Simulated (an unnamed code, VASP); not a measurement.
HfO2: VASP beside the unnamed code

The input INCAR:

```
PREC = Accurate
ENCUT = 520
EDIFF = 1E-6
ISMEAR = 0
SIGMA = 0.05
LREAL = F
LASPH = T
NELM = 60
ALGO = Normal
ISIF = 2
LWAVE = F
LCHARG = F
GGA = PE
NBANDS = 56
```

The input KPOINTS:

```
Automatic mesh
0
Gamma
  6 6 3
```

The input POSCAR:

```
HfO2
1.0
   -2.5488057606     -2.5488057606      0.0000000000
    2.5488057606     -2.5488057606      0.0000000000
   -0.7646417282     -0.7646417282     10.1952230425
Hf O
4 8
Direct
    0.4437500000      0.5000000000      0.1875000000
   -0.1312500000      0.0000000000      0.4375000000
    0.2937500000      0.5000000000      0.6875000000
   -0.2812500000      0.0000000000      0.9375000000
    0.4812500000      0.0000000000      0.0625000000
   -0.0937500000      0.5000000000      0.3125000000
    0.3312500000      0.0000000000      0.5625000000
   -0.2437500000      0.5000000000      0.8125000000
    0.4062500000      0.0000000000      0.3125000000
   -0.1687500000      0.5000000000      0.5625000000
    0.2562500000      0.0000000000      0.8125000000
   -0.0187500000      0.5000000000      0.0625000000
```

Input for the unnamed code:

```yaml
crystal:
  lattice:
    - [-2.5488057606, -2.5488057606, 0.0]
    - [2.5488057606, -2.5488057606, 0.0]
    - [-0.7646417282, -0.7646417282, 10.1952230425]
  atoms:
    - { symbol: Hf, position: [0.44375, 0.5, 0.1875] }
    - { symbol: Hf, position: [-0.13125, 0.0, 0.4375] }
    - { symbol: Hf, position: [0.29375, 0.5, 0.6875] }
    - { symbol: Hf, position: [-0.28125, 0.0, 0.9375] }
    - { symbol: O, position: [0.48125, 0.0, 0.0625] }
    - { symbol: O, position: [-0.09375, 0.5, 0.3125] }
    - { symbol: O, position: [0.33125, 0.0, 0.5625] }
    - { symbol: O, position: [-0.24375, 0.5, 0.8125] }
    - { symbol: O, position: [0.40625, 0.0, 0.3125] }
    - { symbol: O, position: [-0.16875, 0.5, 0.5625] }
    - { symbol: O, position: [0.25625, 0.0, 0.8125] }
    - { symbol: O, position: [-0.01875, 0.5, 0.0625] }
basis:
  ecutwfc: 420
kpoints:
  mp_grid: { grid: [6, 6, 3] }
hamiltonian:
  xc: pbe
scf:
  occupations: { method: gaussian, width: 0.05 }
output:
  forces: true
  stress: true
  eigenvalues: true
```

Alike in both runs: task single point; functional PBE; k mesh 6 × 6 × 3; occupations gaussian, width 0.05 eV; no spin polarisation.

```csv
,VASP,unnamed code
version,VASP 6.6.1,unnamed code
potentials or method,"VASP PAW PBE potentials, release 64 (Hf_pv, O)","scalar-relativistic, plane waves, PAW"
plane-wave cutoff (eV),520,420
valence electrons in the cell,88,152
```

```csv
,VASP,unnamed code,unnamed code less VASP
gap on the k mesh at the Fermi level (eV),2.71,2.71,+0.008
least direct gap on the mesh (eV),2.90,2.90,+0.004
pressure (GPa),22.2,23.4,+1.19
"traceless stress, the component that is largest in VASP (GPa)",28.00,25.39,-2.608
rms of the force components (eV/Å),9.642,8.807,-0.8348
```

Atom by atom the forces differ by 0.837 eV/Å (rms over components). With one functional, cell and mesh, what is left measures potentials, basis and numerics. VASP's potentials hold 88 valence electrons a cell and the unnamed code's 152, so a difference there can come from the potentials and not from the codes.

Spin-orbit coupling is off throughout.

Run times:

|  | VASP | unnamed code |
| --- | --- | --- |
| wall time | not given | 25 s |
| run on | 1 core | 2 threads |
| processor | Intel Xeon Platinum 8488C (Sapphire Rapids) | Intel Xeon Platinum 8375C (Ice Lake) |
| launch command | `mpirun -np 1 vasp_std > vasp.out` | `dft run input.yaml --threads 2 --pin off --max-ram 5120MiB --backend cpu --events-out ev --progress --plain --runs-dir out` |

Each run was timed once on a host shared with other jobs, which can slow it. A run may also have computed things that aren't shown. The unnamed code was a development build. These times show the scale of the cost.
